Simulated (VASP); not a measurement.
# Co3Si4Ni in VASP: a series of runs

The runs below take Co3Si4Ni through single point, with PBE.

Program: VASP 6.6.1. These are calculated values, not measurements. Logs are shortened: lines on timing, memory, paths and dates and some standing lists are left out, and cuts for length are marked.

## 1. The cell of the first run

Symmetry: R3, No. 146, trigonal system. Conventional cell: a = 6.279 Å, b = 6.279 Å, c = 7.728 Å, α = 90.00°, β = 90.00°, γ = 120.00°. Co (site symmetry 1) has 7 Si at 2.32 to 2.44 Å and 2 Ni at 2.71 to 2.74 Å and 4 Co at 2.73 to 2.76 Å within 3.1 Å. Within 3.1 Å of Si (site symmetry 1) lie 5 Co at 2.32 to 2.44 Å and 2 Ni at 2.35 to 2.44 Å and 6 Si at 2.72 to 2.77 Å. Within 3.1 Å of Si (site symmetry 3) lie 6 Co at 2.36 to 2.43 Å and 1 Ni at 2.36 Å and 6 Si at 2.72 to 2.77 Å. Within 3.1 Å of Ni (site symmetry 3) lie 7 Si at 2.35 to 2.44 Å and 6 Co at 2.71 to 2.74 Å.

## 2. Single point, PBE

INCAR

```
SYSTEM = Co3Si4Ni
PREC     = Accurate       ! precision mode
ENCUT    = 520            ! plane-wave cutoff, eV
EDIFF    = 1E-6           ! SCF threshold, eV
ISMEAR   = 0              ! smearing method
SIGMA    = 0.1            ! smearing width, eV
LREAL    = .False.        ! projectors in reciprocal space
LASPH    = .True.         ! aspherical terms in the spheres
NELM     = 80             ! most SCF steps
ALGO     = Normal         ! electronic algorithm
ISIF     = 2              ! what is computed and relaxed
LWAVE    = .False.        ! write WAVECAR
LCHARG   = .False.        ! write CHGCAR
GGA      = PE             ! functional
NBANDS   = 36             ! bands
```

KPOINTS

```
regular mesh
0
Gamma
  6 6 6
  0 0 0
```

POSCAR

```
Co3Si4Ni
1.0
    3.1394941000      1.8125878000      2.5759771000
   -3.1394941000      1.8125878000      2.5759771000
    0.0000000000     -3.6251755000      2.5759771000
Co Si Ni
3 4 1
Direct
    0.6437600000      0.1495380000      0.8555230000
    0.8555230000      0.6437600000      0.1495380000
    0.1495380000      0.8555230000      0.6437600000
    0.3445620000      0.8425560000      0.1524000000
    0.6587210000      0.6587210000      0.6587210000
    0.1524000000      0.3445620000      0.8425560000
    0.8425560000      0.1524000000      0.3445620000
    0.3529390000      0.3529390000      0.3529390000
```

Potentials or basis: VASP PAW PBE potentials, release 64 (Co, Si, Ni).

The run is started by

```bash
$ cat potpaw_PBE.64/Co/POTCAR potpaw_PBE.64/Si/POTCAR potpaw_PBE.64/Ni/POTCAR > POTCAR
$ mpirun -np 1 vasp_std > vasp.out
```

OUTCAR:

```text
SYSTEM = Co3Si4Ni
   PREC = Accurate
   ENCUT = 520
   EDIFF = 1E-6
   ISMEAR = 0
   LREAL = .False.
   LASPH = .True.
   NELM = 80
   ISIF = 2
   GGA = PE

 ion  position               nearest neighbor table
   1  0.644  0.150  0.856-   4 2.32   6 2.35   7 2.35   5 2.36   6 2.43   5 2.43   7 2.44   8 2.71
                             2 2.73   3 2.73   8 2.74   3 2.76   2 2.76
   2  0.856  0.644  0.150-   6 2.32   7 2.35   4 2.35   5 2.36   7 2.43   5 2.43   4 2.44   8 2.71
                             3 2.73   1 2.73   8 2.74   1 2.76   3 2.76
   3  0.150  0.856  0.644-   7 2.32   4 2.35   6 2.35   5 2.36   4 2.43   5 2.43   6 2.44   8 2.71
                             2 2.73   1 2.73   8 2.74   1 2.76   2 2.76
   4  0.345  0.843  0.152-   1 2.32   3 2.35   2 2.35   8 2.35   3 2.43   2 2.44   8 2.44   5 2.72
                             6 2.75   7 2.75   7 2.75   6 2.75   5 2.77
   5  0.659  0.659  0.659-   2 2.36   1 2.36   3 2.36   8 2.36   2 2.43   3 2.43   1 2.43   4 2.72
                             6 2.72   7 2.72   4 2.77   7 2.77   6 2.77
   6  0.152  0.345  0.843-   2 2.32   1 2.35   3 2.35   8 2.35   1 2.43   3 2.44   8 2.44   5 2.72
                             7 2.75   4 2.75   4 2.75   7 2.75   5 2.77
   7  0.843  0.152  0.345-   3 2.32   2 2.35   1 2.35   8 2.35   2 2.43   1 2.44   8 2.44   5 2.72
                             6 2.75   4 2.75   4 2.75   6 2.75   5 2.77
   8  0.353  0.353  0.353-   6 2.35   7 2.35   4 2.35   5 2.36   6 2.44   4 2.44   7 2.44   1 2.71
                             2 2.71   3 2.71   1 2.74   3 2.74   2 2.74

  LATTYP: Found a trigonal (rhomboedric) cell.
 ALAT       =     4.4471963556
 COS(alpha) =     0.0032718470

  Lattice vectors:

 A1 = (   3.1394941000,   1.8125878000,   2.5759771000)
 A2 = (  -3.1394941000,   1.8125878000,   2.5759771000)
 A3 = (   0.0000000000,  -3.6251755000,   2.5759771000)

Analysis of symmetry for initial positions (statically):
=====================================================================
 Subroutine PRICEL returns:
 Original cell was already a primitive cell.

 Routine SETGRP: Setting up the symmetry group for a
 trigonal (rhombohedral) supercell.

 Subroutine GETGRP returns: Found  3 space group operations
 (whereof  3 operations were pure point group operations)
 out of a pool of 12 trial point group operations.

The static configuration has the point symmetry C_3 .

Analysis of symmetry for dynamics (positions and initial velocities):
=====================================================================
 Subroutine PRICEL returns:
 Original cell was already a primitive cell.

 Routine SETGRP: Setting up the symmetry group for a
 trigonal (rhombohedral) supercell.

 Subroutine GETGRP returns: Found  3 space group operations
 (whereof  3 operations were pure point group operations)
 out of a pool of 12 trial point group operations.

The dynamic configuration has the point symmetry C_3 .

 Subroutine INISYM returns: Found  3 space group operations
 (whereof  3 operations are pure point group operations),
 and found     1 'primitive' translations

----------------------------------------------------------------------------------------

                                     Primitive cell

  volume of cell :      87.9533

  direct lattice vectors                    reciprocal lattice vectors
     3.139494100  1.812587800  2.575977100     0.159261328  0.091949571  0.129400735
    -3.139494100  1.812587800  2.575977100    -0.159261328  0.091949571  0.129400735
     0.000000000 -3.625175500  2.575977100     0.000000000 -0.183899141  0.129400739

  length of vectors
     4.447196393  4.447196393  4.447196356     0.224863168  0.224863168  0.224863170

  position of ions in fractional coordinates (direct lattice)
     0.643760000  0.149538000  0.855523000
     0.855523000  0.643760000  0.149538000
     0.149538000  0.855523000  0.643760000
     0.344562000  0.842556000  0.152400000
     0.658721000  0.658721000  0.658721000
     0.152400000  0.344562000  0.842556000
     0.842556000  0.152400000  0.344562000
     0.352939000  0.352939000  0.352939000

  ion indices of the primitive-cell ions
   primitive index   ion index
                 1           1
                 2           2
                 3           3
                 4           4
                 5           5
                 6           6
                 7           7
                 8           8

----------------------------------------------------------------------------------------

 KPOINTS: regular mesh

Automatic generation of k-mesh.
 Grid dimensions read from file:
 generate k-points for:    6    6    6

 Generating k-lattice:

  Cartesian coordinates                     Fractional coordinates (reciprocal lattice)
     0.026543555  0.015324928  0.021566789     0.166666667  0.000000000  0.000000000
    -0.026543555  0.015324928  0.021566789     0.000000000  0.166666667  0.000000000
     0.000000000 -0.030649857  0.021566790    -0.000000000 -0.000000000  0.166666667

  Length of vectors
     0.037477195  0.037477195  0.037477195

  Shift w.r.t. Gamma in fractional coordinates (k-lattice)
     0.000000000  0.000000000  0.000000000

 Subroutine IBZKPT returns following result:
 ===========================================

 Found     40 irreducible k-points:

 Following reciprocal coordinates:
            Coordinates               Weight
  0.000000  0.000000  0.000000      1.000000
  0.166667  0.000000  0.000000      6.000000
  0.333333  0.000000  0.000000      6.000000
  0.500000 -0.000000  0.000000      3.000000
  0.166667  0.166667  0.000000      6.000000
  0.333333  0.166667  0.000000      6.000000
[... 16 lines left out ...]
  0.333333  0.333333  0.166667      6.000000
  0.500000  0.333333  0.166667      6.000000
 [... further k-points ...]
   k-points           NKPTS =     40   k-points in BZ     NKDIM =     40   number of bands    NBANDS=     36
   number of dos      NEDOS =    301   number of ions     NIONS =      8
   total plane-waves  NPLWV =  46656
   dimension x,y,z NGX =    36 NGY =   36 NGZ =   36
   dimension x,y,z NGXF=    72 NGYF=   72 NGZF=   72
   ions per type =               3   4   1
   NGX,Y,Z   is equivalent  to a cutoff of  13.46, 13.46, 13.46 a.u.
   NGXF,Y,Z  is equivalent  to a cutoff of  26.92, 26.92, 26.92 a.u.
 SYSTEM =  Co3Si4Ni
   PREC   = accura    normal or accurate (medium, high low for compatibility)
   ISTART =      0    job   : 0-new  1-cont  2-samecut
   ICHARG =      2    charge: 1-file 2-atom 10-const
   ISPIN  =      1    spin polarized calculation?
   LNONCOLLINEAR =      F non collinear calculations
   LSORBIT =      F    spin-orbit coupling
   LASPH  =      T    aspherical Exc in radial PAW
   ENCUT  =  520.0 eV  38.22 Ry    6.18 a.u.   8.27  8.27  8.27*2*pi/ulx,y,z
   NELM   =     80;   NELMIN=  2; NELMDL= -5     # of ELM steps
   EDIFF  = 0.1E-05   stopping-criterion for ELM
   LREAL  =      F    real-space projection
   EDIFFG = 0.1E-04   stopping-criterion for IOM
   NSW    =      0    number of steps for IOM
   IBRION =     -1    ionic relax: 0-MD 1-quasi-New 2-CG
   NFREE  =      0    steps in history (QN), initial steepest desc. (CG)
   ISIF   =      2    stress and relaxation
   ISYM   =      2    0-nonsym 1-usesym 2-fastsym
   POTIM  = 0.5000    time-step for ionic-motion
   TEBEG  =    0.0;   TEEND  =   0.0 temperature during run
   PSTRESS=    0.0 pullay stress
   NELECT =      53.0000    total number of electrons
   NUPDOWN=      -1.0000    fix difference up-down
   EMIN   =  10.00;   EMAX   =-10.00  energy-range for DOS
   EFERMI =   0.00;   METHOD = LEGACY
   ISMEAR =     0;   SIGMA  =   0.10  broadening in eV -4-tet -1-fermi 0-gaus
   EFERMI_NEDOS =   21; number of points for ismear=-14 and -15
   IALGO  =     38    algorithm
   IMIX   =      4    mixing-type and parameters
     AMIX     =   0.40;   BMIX     =  1.00
     AMIX_MAG =   1.60;   BMIX_MAG =  1.00
  volume/ion in A,a.u.               =      10.99        74.19
  Fermi-wavevector in a.u.,A,eV,Ry     =   1.382768  2.613054 26.015001  1.912049
  Thomas-Fermi vector in A             =   2.507429
   LORBIT       =      0    0 simple, 1 ext, 2 COOP (PROOUT), +10 PAW based schemes
   GGA     = PE    functional components
   LHFCALC =     F    Hartree Fock is set to
   AEXX    =    0.0000 exact exchange contribution
   IVDW    =     0    specifies the selected vdW correction
   LEPSILON=     F    determine dielectric tensor
   LRPA    =     F    only Hartree local field effects (RPA)
 non-spin polarized calculation
 Gauss-broadening in eV      SIGMA  =   0.10
  energy-cutoff  :      520.00
  volume of cell :       87.95
 maximum number of plane-waves:      2383
 NGX is ok and might be reduce to    36
   NGX = 17   NGY = 17   NGZ = 17

 number of electron      53.0000017 magnetization

 Free energy of the ion-electron system (eV)
  ---------------------------------------------------
  ext. energy  EPLUGINS =         0.00000000
  ---------------------------------------------------
  free energy    TOTEN  =       -52.87459177 eV

  energy without entropy =      -52.85492250  energy(sigma->0) =      -52.86475713

 E-fermi :  12.2937     XC(G=0): -12.7972

 val. band max:       12.2855075261   @ k =   0.3333  -0.1667   0.5000
 cond. band min:      12.2971609423   @ k =  -0.1667   0.1667   0.1667
 fundamental gap:      0.0116534162
 Fermi energy:        12.2936548887

 k-point     1 :       0.0000    0.0000    0.0000
  band No.  band energies     occupation
      1      -1.7395      2.00000
      2       3.7283      2.00000
      3       3.7283      2.00000
      4       3.7507      2.00000
      5       6.3485      2.00000
      6       6.4085      2.00000
[... 28 lines left out ...]
     35      15.3755      0.00000
     36      16.5722      0.00000

 k-point     2 :       0.1667    0.0000    0.0000
  band No.  band energies     occupation
      1      -1.5349      2.00000
      2       2.6289      2.00000
      3       3.8679      2.00000
      4       4.4562      2.00000
      5       5.8854      2.00000
      6       6.5050      2.00000
[... 850 lines left out ...]
 k-point    24 :       0.5000    0.3333    0.1667
  band No.  band energies     occupation
      1       0.8952      2.00000
      2       0.9268      2.00000
      3       3.1330      2.00000
      4       3.1787      2.00000
      5       5.5808      2.00000
      6       5.6423      2.00000
[... 28 lines left out ...]
     35      17.5522      0.00000
     36      17.5970      0.00000

 [... further k-points ...]

------------------------ aborting loop because EDIFF is reached ----------------------------------------

  FORCE on cell =-STRESS in cart. coord.  units (eV):
  Direction    XX          YY          ZZ          XY          YZ          ZX
  --------------------------------------------------------------------------------------
  -------------------------------------------------------------------------------------
  Total       -0.0669932     -0.0669932     -0.0284283      0.0000000     -0.0000000      0.0000000
  in kB       -1.2203643     -1.2203643     -0.5178574      0.0000001     -0.0000000      0.0000000
  external PRESSURE =      -0.9861954 kB  Pullay stress =       0.0000000 kB

 VOLUME and BASIS-vectors are now :
 -----------------------------------------------------------------------------
  energy-cutoff  :      520.00
  volume of cell :       87.95
      direct lattice vectors                 reciprocal lattice vectors
     3.139494100  1.812587800  2.575977100     0.159261328  0.091949571  0.129400735
    -3.139494100  1.812587800  2.575977100    -0.159261328  0.091949571  0.129400735
     0.000000000 -3.625175500  2.575977100     0.000000000 -0.183899141  0.129400739

 POSITION                                       TOTAL-FORCE (eV/Angst)
 -----------------------------------------------------------------------------------
      1.55161     -1.66350      4.24733         0.002560      0.002262     -0.000527
      0.66483      2.17548      4.24733        -0.003238      0.001086     -0.000527
     -2.21644     -0.51198      4.24733         0.000679     -0.003348     -0.000527
     -1.56345      1.59928      3.45057        -0.001381      0.008111     -0.002012
      0.00000      0.00000      5.09055        -0.000000      0.000000      0.000380
     -0.60329     -2.15363      3.45057        -0.006334     -0.005252     -0.002012
      2.16674      0.55435      3.45057         0.007715     -0.002859     -0.002012
      0.00000      0.00000      2.72749        -0.000000      0.000000      0.007238
 -----------------------------------------------------------------------------------
    total drift:                                0.000000     -0.000003      0.000144

  FREE ENERGIE OF THE ION-ELECTRON SYSTEM (eV)
  ---------------------------------------------------
  free  energy   TOTEN  =       -52.8745917703 eV

  energy  without entropy=      -52.8549224975  energy(sigma->0) =      -52.86475713
```

Wall time 4.1 min (1 thread of Intel Xeon 8259CL, shared host); peak memory 0.28 GiB.

Results:

| Item | Value |
| --- | --- |
| Free energy | -52.8746 eV |
| Pressure | -0.1 GPa |
| Largest force | 0.008 eV/Å |
| Band gap on the k mesh | zero (an odd number of electrons rules out a gap without spin polarisation) |

Forces in eV/Å, atoms in the order of the input:
```
Co   0.003  0.002 -0.001
Co  -0.003  0.001 -0.001
Co   0.001 -0.003 -0.001
Si  -0.001  0.008 -0.002
Si   0.000  0.000  0.000
Si  -0.006 -0.005 -0.002
Si   0.008 -0.003 -0.002
Ni   0.000  0.000  0.007
```

Caveat: the run has no spin polarisation.

[end of part 1 of 2]
